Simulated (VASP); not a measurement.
# Na (P6_3/mmc) in VASP: notebook

Na is run at these levels: PBEsol; tasks: single point.

All numbers are computed with VASP 6.6.1; they aren't measurements. Logs are shortened: lines on timing, memory, paths and dates and some standing lists are left out, and cuts for length are marked.

### Step 1. The cell of the first run

It takes space group P6_3/mmc (No. 194, hexagonal). Conventional cell: a = 3.147 Å, b = 3.147 Å, c = 10.280 Å, α = 90.00°, β = 90.00°, γ = 120.00°. Within 4.1 Å of Na (site symmetry -3m) lie 12 Na at 3.15 Å. Within 4.1 Å of Na (site symmetry -6m2) lie 12 Na at 3.15 Å.

This isn't the form of Na at room conditions, which is bcc.

### Step 2. Single point, PBEsol

File INCAR:

```
PREC = Accurate
ENCUT = 520
EDIFF = 1E-7
ISMEAR = 0
SIGMA = 0.1
LREAL = False
LASPH = True
NELM = 80
ALGO = Fast
ISIF = 2
LWAVE = False
LCHARG = False
GGA = PS
NBANDS = 22
```

File KPOINTS:

```
regular mesh
0
Gamma
  6 6 2
```

File POSCAR:

```
Na
1.0
    3.1474965357      0.0000000000      0.0000000000
   -1.5737482678      2.7258119583      0.0000000000
    0.0000000000      0.0000000000     10.2796675700
Na
4
Direct
    0.0000000000      0.0000000000      0.0000000000
    0.0000000000      0.0000000000      0.5000000000
    0.3333333333      0.6666666667      0.2500000000
    0.6666666667      0.3333333333      0.7500000000
```

Potentials or basis: VASP PAW PBE potentials, release 64 (Na_pv).

Launch:

```
> cat potpaw_PBE.64/Na_pv/POTCAR > POTCAR
> mpirun -np 1 vasp_std > vasp.out
```

OUTCAR:

```text
PREC = Accurate
   ENCUT = 520
   EDIFF = 1E-7
   ISMEAR = 0
   LREAL = False
   LASPH = True
   NELM = 80
   ISIF = 2
   GGA = PS

 ion  position               nearest neighbor table
   1  0.000  0.000  0.000-
   2  0.000  0.000  0.500-
   3  0.333  0.667  0.250-
   4  0.667  0.333  0.750-

  LATTYP: Found a hexagonal cell.
 ALAT       =     3.1474965357
 C/A-ratio  =     3.2659821714

  Lattice vectors:

 A1 = (   3.1474965357,   0.0000000000,   0.0000000000)
 A2 = (  -1.5737482678,   2.7258119583,   0.0000000000)
 A3 = (   0.0000000000,   0.0000000000,  10.2796675700)

Analysis of symmetry for initial positions (statically):
=====================================================================
 Subroutine PRICEL returns:
 Original cell was already a primitive cell.

 Routine SETGRP: Setting up the symmetry group for a
 hexagonal supercell.

 Subroutine GETGRP returns: Found 24 space group operations
 (whereof 12 operations were pure point group operations)
 out of a pool of 24 trial point group operations.

The static configuration has the point symmetry D_3d.
 The point group associated with its full space group is D_6h.

Analysis of symmetry for dynamics (positions and initial velocities):
=====================================================================
 Subroutine PRICEL returns:
 Original cell was already a primitive cell.

 Routine SETGRP: Setting up the symmetry group for a
 hexagonal supercell.

 Subroutine GETGRP returns: Found 24 space group operations
 (whereof 12 operations were pure point group operations)
 out of a pool of 24 trial point group operations.

The dynamic configuration has the point symmetry D_3d.
 The point group associated with its full space group is D_6h.

 Subroutine INISYM returns: Found 24 space group operations
 (whereof 12 operations are pure point group operations),
 and found     1 'primitive' translations

----------------------------------------------------------------------------------------

                                     Primitive cell

  volume of cell :      88.1942

  direct lattice vectors                    reciprocal lattice vectors
     3.147496536  0.000000000  0.000000000     0.317712820  0.183431582  0.000000000
    -1.573748268  2.725811958  0.000000000     0.000000000  0.366863164  0.000000000
     0.000000000  0.000000000 10.279667570     0.000000000  0.000000000  0.097279410

  length of vectors
     3.147496536  3.147496536 10.279667570     0.366863164  0.366863164  0.097279410

  position of ions in fractional coordinates (direct lattice)
     0.000000000  0.000000000  0.000000000
     0.000000000  0.000000000  0.500000000
     0.333333333  0.666666667  0.250000000
     0.666666667  0.333333333  0.750000000

  ion indices of the primitive-cell ions
   primitive index   ion index
                 1           1
                 2           2
                 3           3
                 4           4

----------------------------------------------------------------------------------------

 KPOINTS: regular mesh

Automatic generation of k-mesh.
 Grid dimensions read from file:
 generate k-points for:    6    6    2

 Generating k-lattice:

  Cartesian coordinates                     Fractional coordinates (reciprocal lattice)
     0.052952137  0.030571930  0.000000000     0.166666667  0.000000000  0.000000000
     0.000000000  0.061143861  0.000000000     0.000000000  0.166666667  0.000000000
     0.000000000  0.000000000  0.048639705     0.000000000  0.000000000  0.500000000

  Length of vectors
     0.061143861  0.061143861  0.048639705

  Shift w.r.t. Gamma in fractional coordinates (k-lattice)
     0.000000000  0.000000000  0.000000000

 Subroutine IBZKPT returns following result:
 ===========================================

 Found     14 irreducible k-points:

 Following reciprocal coordinates:
            Coordinates               Weight
  0.000000  0.000000  0.000000      1.000000
  0.166667 -0.000000  0.000000      6.000000
  0.333333  0.000000  0.000000      6.000000
  0.500000  0.000000  0.000000      3.000000
  0.166667  0.166667  0.000000      6.000000
  0.333333  0.166667  0.000000     12.000000
  0.333333  0.333333  0.000000      2.000000
  0.000000  0.000000  0.500000      1.000000
  0.166667 -0.000000  0.500000      6.000000
  0.333333  0.000000  0.500000      6.000000
  0.500000  0.000000  0.500000      3.000000
  0.166667  0.166667  0.500000      6.000000
  0.333333  0.166667  0.500000     12.000000
  0.333333  0.333333  0.500000      2.000000
   k-points           NKPTS =     14   k-points in BZ     NKDIM =     14   number of bands    NBANDS=     22
   number of dos      NEDOS =    301   number of ions     NIONS =      4
   total plane-waves  NPLWV =  46080
   dimension x,y,z NGX =    24 NGY =   24 NGZ =   80
   dimension x,y,z NGXF=    48 NGYF=   48 NGZF=  160
   ions per type =               4
   NGX,Y,Z   is equivalent  to a cutoff of  12.68, 12.68, 12.94 a.u.
   NGXF,Y,Z  is equivalent  to a cutoff of  25.35, 25.35, 25.88 a.u.
 SYSTEM =  unknown system
   PREC   = accura    normal or accurate (medium, high low for compatibility)
   ISTART =      0    job   : 0-new  1-cont  2-samecut
   ICHARG =      2    charge: 1-file 2-atom 10-const
   ISPIN  =      1    spin polarized calculation?
   LNONCOLLINEAR =      F non collinear calculations
   LSORBIT =      F    spin-orbit coupling
   LASPH  =      T    aspherical Exc in radial PAW
   ENCUT  =  520.0 eV  38.22 Ry    6.18 a.u.   5.85  5.85 19.11*2*pi/ulx,y,z
   NELM   =     80;   NELMIN=  2; NELMDL= -5     # of ELM steps
   EDIFF  = 0.1E-06   stopping-criterion for ELM
   LREAL  =      F    real-space projection
   EDIFFG = 0.1E-05   stopping-criterion for IOM
   NSW    =      0    number of steps for IOM
   IBRION =     -1    ionic relax: 0-MD 1-quasi-New 2-CG
   NFREE  =      0    steps in history (QN), initial steepest desc. (CG)
   ISIF   =      2    stress and relaxation
   ISYM   =      2    0-nonsym 1-usesym 2-fastsym
   POTIM  = 0.5000    time-step for ionic-motion
   TEBEG  =    0.0;   TEEND  =   0.0 temperature during run
   PSTRESS=    0.0 pullay stress
   NELECT =      28.0000    total number of electrons
   NUPDOWN=      -1.0000    fix difference up-down
   EMIN   =  10.00;   EMAX   =-10.00  energy-range for DOS
   EFERMI =   0.00;   METHOD = LEGACY
   ISMEAR =     0;   SIGMA  =   0.10  broadening in eV -4-tet -1-fermi 0-gaus
   EFERMI_NEDOS =   21; number of points for ismear=-14 and -15
   IALGO  =     68    algorithm
   IMIX   =      4    mixing-type and parameters
     AMIX     =   0.40;   BMIX     =  1.00
     AMIX_MAG =   1.60;   BMIX_MAG =  1.00
  volume/ion in A,a.u.               =      22.05       148.79
  Fermi-wavevector in a.u.,A,eV,Ry     =   1.116814  2.110472 16.970180  1.247273
  Thomas-Fermi vector in A             =   2.253431
   LORBIT       =      0    0 simple, 1 ext, 2 COOP (PROOUT), +10 PAW based schemes
   GGA     = PS    functional components
   LHFCALC =     F    Hartree Fock is set to
   AEXX    =    0.0000 exact exchange contribution
   IVDW    =     0    specifies the selected vdW correction
   LEPSILON=     F    determine dielectric tensor
   LRPA    =     F    only Hartree local field effects (RPA)
 non-spin polarized calculation
 RMM-DIIS sequential band-by-band and
 Gauss-broadening in eV      SIGMA  =   0.10
  energy-cutoff  :      520.00
  volume of cell :       88.19
 maximum number of plane-waves:      2394
 NGX is ok and might be reduce to    24
   NGX = 11   NGY = 11   NGZ = 39

 number of electron      28.0000033 magnetization

 Free energy of the ion-electron system (eV)
  ---------------------------------------------------
  ext. energy  EPLUGINS =         0.00000000
  ---------------------------------------------------
  free energy    TOTEN  =        -4.42558198 eV

  energy without entropy =       -4.42138292  energy(sigma->0) =       -4.42348245

 E-fermi :   2.1259     XC(G=0):  -8.0667

 val. band max:        2.0034124666   @ k =   0.3333   0.1667   0.5000
 cond. band min:       2.5547303686   @ k =   0.1667   0.1667   0.5000
 fundamental gap:      0.5513179020
 Fermi energy:         2.1258596300

 k-point     1 :       0.0000    0.0000    0.0000
  band No.  band energies     occupation
      1     -22.5206      2.00000
      2     -22.4217      2.00000
      3     -22.4211      2.00000
      4     -22.3407      2.00000
      5     -22.3407      2.00000
      6     -22.3287      2.00000
[... 14 lines left out ...]
     21      15.5113      0.00000
     22      16.0739      0.00000

 k-point     2 :       0.1667   -0.0000    0.0000
  band No.  band energies     occupation
      1     -22.5021      2.00000
      2     -22.4294      2.00000
      3     -22.4285      2.00000
      4     -22.3772      2.00000
      5     -22.3604      2.00000
      6     -22.3536      2.00000
[... 14 lines left out ...]
     21      12.0596      0.00000
     22      12.1215      0.00000

 k-point     3 :       0.3333    0.0000    0.0000
  band No.  band energies     occupation
      1     -22.4808      2.00000
      2     -22.4799      2.00000
      3     -22.4505      2.00000
      4     -22.4455      2.00000
      5     -22.4383      2.00000
      6     -22.3755      2.00000
[... 14 lines left out ...]
     21      10.6266      0.00000
     22      10.8139      0.00000

 k-point     4 :       0.5000    0.0000    0.0000
  band No.  band energies     occupation
      1     -22.5152      2.00000
      2     -22.5100      2.00000
      3     -22.4808      2.00000
      4     -22.4746      2.00000
      5     -22.4116      2.00000
      6     -22.3949      2.00000
[... 14 lines left out ...]
     21       8.4229      0.00000
     22       8.5807      0.00000

 k-point     5 :       0.1667    0.1667    0.0000
  band No.  band energies     occupation
      1     -22.4713      2.00000
      2     -22.4565      2.00000
      3     -22.4549      2.00000
      4     -22.4206      2.00000
      5     -22.4167      2.00000
      6     -22.3821      2.00000
[... 14 lines left out ...]
     21       9.5229      0.00000
     22      10.1556      0.00000

 k-point     6 :       0.3333    0.1667    0.0000
  band No.  band energies     occupation
      1     -22.4942      2.00000
      2     -22.4897      2.00000
      3     -22.4636      2.00000
      4     -22.4581      2.00000
      5     -22.4277      2.00000
      6     -22.4038      2.00000
[... 14 lines left out ...]
     21       8.2763      0.00000
     22       9.2243      0.00000

 k-point     7 :       0.3333    0.3333    0.0000
  band No.  band energies     occupation
      1     -22.4739      2.00000
      2     -22.4583      2.00000
      3     -22.4583      2.00000
      4     -22.4553      2.00000
      5     -22.4553      2.00000
      6     -22.4338      2.00000
[... 14 lines left out ...]
     21       7.0684      0.00000
     22       8.6320      0.00000

 k-point     8 :       0.0000    0.0000    0.5000
  band No.  band energies     occupation
      1     -22.4919      2.00000
      2     -22.4919      2.00000
      3     -22.3493      2.00000
      4     -22.3493      2.00000
      5     -22.3372      2.00000
      6     -22.3372      2.00000
[... 14 lines left out ...]
     21      15.6818      0.00000
     22      15.6818      0.00000

 k-point     9 :       0.1667   -0.0000    0.5000
  band No.  band energies     occupation
      1     -22.4808      2.00000
      2     -22.4808      2.00000
      3     -22.3804      2.00000
      4     -22.3804      2.00000
      5     -22.3670      2.00000
      6     -22.3670      2.00000
[... 14 lines left out ...]
     21      13.0344      0.00000
     22      13.0344      0.00000

 k-point    10 :       0.3333    0.0000    0.5000
  band No.  band energies     occupation
      1     -22.4783      2.00000
      2     -22.4783      2.00000
      3     -22.4570      2.00000
      4     -22.4570      2.00000
      5     -22.4058      2.00000
      6     -22.4058      2.00000
[... 14 lines left out ...]
     21       9.1291      0.00000
     22       9.1291      0.00000

 k-point    11 :       0.5000    0.0000    0.5000
  band No.  band energies     occupation
      1     -22.5049      2.00000
      2     -22.5049      2.00000
      3     -22.4899      2.00000
      4     -22.4899      2.00000
      5     -22.3961      2.00000
      6     -22.3961      2.00000
[... 14 lines left out ...]
     21       9.9800      0.00000
     22       9.9800      0.00000

 k-point    12 :       0.1667    0.1667    0.5000
  band No.  band energies     occupation
      1     -22.4703      2.00000
      2     -22.4703      2.00000
      3     -22.4312      2.00000
      4     -22.4312      2.00000
      5     -22.4015      2.00000
      6     -22.4015      2.00000
[... 14 lines left out ...]
     21       9.9849      0.00000
     22       9.9849      0.00000

 k-point    13 :       0.3333    0.1667    0.5000
  band No.  band energies     occupation
      1     -22.4851      2.00000
      2     -22.4851      2.00000
      3     -22.4735      2.00000
      4     -22.4735      2.00000
      5     -22.4079      2.00000
      6     -22.4079      2.00000
[... 14 lines left out ...]
     21       8.3636      0.00000
     22       8.3636      0.00000

 k-point    14 :       0.3333    0.3333    0.5000
  band No.  band energies     occupation
      1     -22.4686      2.00000
      2     -22.4686      2.00000
      3     -22.4585      2.00000
      4     -22.4585      2.00000
      5     -22.4338      2.00000
      6     -22.4338      2.00000
[... 14 lines left out ...]
     21       7.6783      0.00000
     22       7.6783      0.00000

------------------------ aborting loop because EDIFF is reached ----------------------------------------

  FORCE on cell =-STRESS in cart. coord.  units (eV):
  Direction    XX          YY          ZZ          XY          YZ          ZX
  --------------------------------------------------------------------------------------
  -------------------------------------------------------------------------------------
  Total        5.7894324      5.7894324      4.8098018      0.0000000      0.0000000      0.0000000
  in kB      105.1735039    105.1735039     87.3770829      0.0000000      0.0000000      0.0000000
  external PRESSURE =      99.2413635 kB  Pullay stress =       0.0000000 kB

 VOLUME and BASIS-vectors are now :
 -----------------------------------------------------------------------------
  energy-cutoff  :      520.00
  volume of cell :       88.19
      direct lattice vectors                 reciprocal lattice vectors
     3.147496536  0.000000000  0.000000000     0.317712820  0.183431582  0.000000000
    -1.573748268  2.725811958  0.000000000     0.000000000  0.366863164  0.000000000
     0.000000000  0.000000000 10.279667570     0.000000000  0.000000000  0.097279410

 POSITION                                       TOTAL-FORCE (eV/Angst)
 -----------------------------------------------------------------------------------
      0.00000      0.00000      0.00000        -0.000000      0.000000     -0.000000
      0.00000      0.00000      5.13983        -0.000000      0.000000     -0.000000
     -0.00000      1.81721      2.56992        -0.000000      0.000000      0.000000
      1.57375      0.90860      7.70975         0.000000     -0.000000     -0.000000
 -----------------------------------------------------------------------------------
    total drift:                               -0.000000      0.000000     -0.000000

  FREE ENERGIE OF THE ION-ELECTRON SYSTEM (eV)
  ---------------------------------------------------
  free  energy   TOTEN  =        -4.4255819839 eV

  energy  without entropy=       -4.4213829176  energy(sigma->0) =       -4.42348245
```

Run time: 21 s. Hardware: 1 thread of Intel Xeon 6975P-C (Granite Rapids), shared host; peak memory 0.19 GiB.

What came out:

* Free energy: -4.4256 eV
* Pressure: 9.9 GPa
* Band gap on the k mesh: zero (bands 14 and 15 overlap by 4.89 eV)

Caveat: the k points lie up to 0.38 Å⁻¹ apart, too coarse for converged energies and pressures of a metal; the PAW data sets were made with another functional, which shifts forces and pressure a little.

### Step 3. Single point, PBEsol

This run uses another cell than the first one, of 36.06 Å³/atom.

File INCAR:

```
ALGO = Normal ; EDIFF = 1E-7
ENCUT = 520 ; GGA = PS
ISIF = 2 ; ISMEAR = 0
LASPH = True ; LCHARG = False
LREAL = False ; LWAVE = False
NBANDS = 22 ; NELM = 80
PREC = Accurate ; SIGMA = 0.1
```

File KPOINTS:

```
k-points
0
Gamma
  6 6 2
```

File POSCAR:

```
Na
1.0
    3.7502502450      0.0000000000      0.0000000000
   -1.8751251225      3.2478119828      0.0000000000
    0.0000000000      0.0000000000     11.8407294927
Na
4
Direct
    0.0000000000      0.0000000000      0.0000000000
    0.0000000000      0.0000000000      0.5000000000
    0.3333333333      0.6666666667      0.2500000000
    0.6666666667      0.3333333333      0.7500000000
```

Potentials or basis: VASP PAW PBE potentials, release 64 (Na_pv).

Launch:

```
> cat potpaw_PBE.64/Na_pv/POTCAR > POTCAR
> mpirun -np 1 vasp_std > vasp.out
```

Run time: 20 s. Hardware: 1 thread of Intel Xeon 6975P-C (Granite Rapids), shared host; peak memory 0.24 GiB.

The run converged. Its results:

* Free energy: -5.6232 eV
* Pressure: 0.0 GPa
* Band gap on the k mesh: zero (bands 14 and 15 overlap by 3.67 eV)

Levels at points of the mesh, in eV from the Fermi level:
| k point | band 11 | band 12 | band 13 | band 14 | band 15 | band 16 | band 17 | band 18 |
| --- | --- | --- | --- | --- | --- | --- | --- | --- |
| (0.00, 0.00, 0.00) | -24.60 | -24.60 | -3.18 | -2.08 | -2.08 | 0.87 | 1.36 | 6.15 |
| (0.50, 0.00, 0.00) | -24.61 | -24.60 | 0.35 | 0.41 | 1.20 | 1.28 | 1.62 | 1.70 |
| (0.00, 0.00, 0.50) | -24.60 | -24.60 | -2.90 | -2.90 | -0.74 | -0.74 | 3.43 | 3.43 |
| (0.50, 0.00, 0.50) | -24.60 | -24.60 | 0.56 | 0.56 | 0.73 | 0.73 | 2.62 | 2.62 |

Caveat: the PAW data sets were made with another functional, which shifts forces and pressure a little.

The gap in the log of VASP goes by the Fermi energy; the results here count the filled bands.